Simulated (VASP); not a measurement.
Ba2BiSb2, 5 atoms in the cell. The typed cell holds 5 atoms: a = 6.860 Å, b = 4.829 Å, c = 6.753 Å, α = 67.05°, β = 110.62°, γ = 111.84°. 

```yaml
Program: VASP 6.6.1
Task: single point
Functional: r2SCAN
Potentials_or_basis: VASP PAW PBE potentials, release 64 (Bi_d, Ba_sv, Sb)
Cutoff: 520 eV
k_mesh: 3 × 4 × 3, shifted
Occupations: fermi-dirac, width 0.1 eV
Spin: no spin polarisation
Dipole_correction: no
Further_INCAR_settings: ALGO = Normal; EDIFF = 1e-06; NBANDS = 30
```

Potentials or basis: VASP PAW PBE potentials, release 64 (Bi_d, Ba_sv, Sb).

Command:

```console
$ cat potpaw_PBE.64/Bi_d/POTCAR potpaw_PBE.64/Ba_sv/POTCAR potpaw_PBE.64/Sb/POTCAR > POTCAR
$ cp INCAR.step1 INCAR
$ mpirun -np 1 vasp_std > vasp.out
$ cp INCAR.step2 INCAR
$ mpirun -np 1 vasp_std > vasp.out
```

Hardware: 1 thread of AMD EPYC 7R13 Processor (Zen 3), on a shared host.

Q: How long does it take, and how much memory?

A: It took 7.3 min on 1 thread of AMD EPYC 7R13 Processor (Zen 3) (shared host), peak memory 0.35 GiB. Counts: k points 18.
